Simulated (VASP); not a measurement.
# NiS4: single point with r2SCAN

The system is NiS4.

```
CELL_PARAMETERS angstrom
-3.74829 3.74829 3.34737
3.74829 -3.74829 3.34737
3.74829 3.74829 -3.34737
ATOMIC_POSITIONS crystal
S 0.35200 0.79500 0.55700
S 0.79500 0.73800 0.44300
S 0.73800 0.79500 0.94300
S 0.79500 0.35200 0.05700
S 0.64800 0.20500 0.44300
S 0.20500 0.64800 0.94300
S 0.26200 0.20500 0.05700
S 0.20500 0.26200 0.55700
Ni 0.12500 0.87500 0.25000
Ni 0.87500 0.12500 0.75000
```

```yaml
Program: VASP 6.6.1
Task: single point
Functional: r2SCAN
Potentials_or_basis: VASP PAW PBE potentials, release 64 (S, Ni)
Cutoff: 520 eV
k_mesh: 4 × 4 × 4
Occupations: gaussian, width 0.01 eV
Spin: no spin polarisation
Dipole_correction: no
Further_INCAR_settings: ALGO = Normal; EDIFF = 1e-06; NBANDS = 45
```

```yaml
Pressure: -10.4 GPa
Largest_force: 0.824 eV/Å
Band_gap_on_the_k_mesh: zero (bands 34 and 35 overlap by 0.60 eV)
```

Forces on the atoms (eV/Å):
```
S    0.000 -0.138  0.812
S    0.138  0.000  0.812
S    0.000  0.138  0.812
S   -0.138  0.000  0.812
S    0.000  0.138 -0.812
S    0.138  0.000 -0.812
S    0.000 -0.138 -0.812
S   -0.138  0.000 -0.812
Ni   0.000  0.000  0.000
Ni   0.000  0.000  0.000
```

Stress tensor (GPa, compression positive):
```
 -7.31   0.00   0.00
  0.00  -7.31   0.00
  0.00   0.00 -16.65
```

Levels at points of the mesh, in eV from the Fermi level:
| k point | band 30 | band 31 | band 32 | band 33 | band 34 | band 35 | band 36 | band 37 | band 38 | band 39 |
| --- | --- | --- | --- | --- | --- | --- | --- | --- | --- | --- |
| (0.00, 0.00, 0.00) | -0.44 | 0.03 | 0.11 | 0.11 | 0.19 | 0.20 | 0.31 | 0.77 | 0.79 | 0.79 |
| (0.50, 0.00, 0.00) | -0.83 | -0.79 | -0.60 | -0.10 | 0.02 | 0.26 | 0.27 | 0.29 | 0.89 | 1.01 |
| (0.50, 0.50, 0.00) | -0.99 | -0.88 | -0.88 | -0.24 | -0.24 | 0.07 | 0.07 | 0.78 | 0.78 | 0.98 |
| (0.50, 0.50, 0.50) | -1.54 | -0.70 | -0.70 | -0.41 | -0.41 | -0.41 | -0.41 | 0.34 | 0.34 | 0.70 |

Wall time 16 min on 1 thread of Oxide Virtual Turin-like Processor (shared host), peak memory 0.36 GiB.

Caveat: the stress differs along the axes, from -17 to -7 GPa; the PAW data sets were made with another functional, which shifts forces and pressure a little; the run has no spin polarisation. With open d or f shells a metallic result of r2SCAN can be an artefact of self-interaction; +U or a hybrid may open a gap.
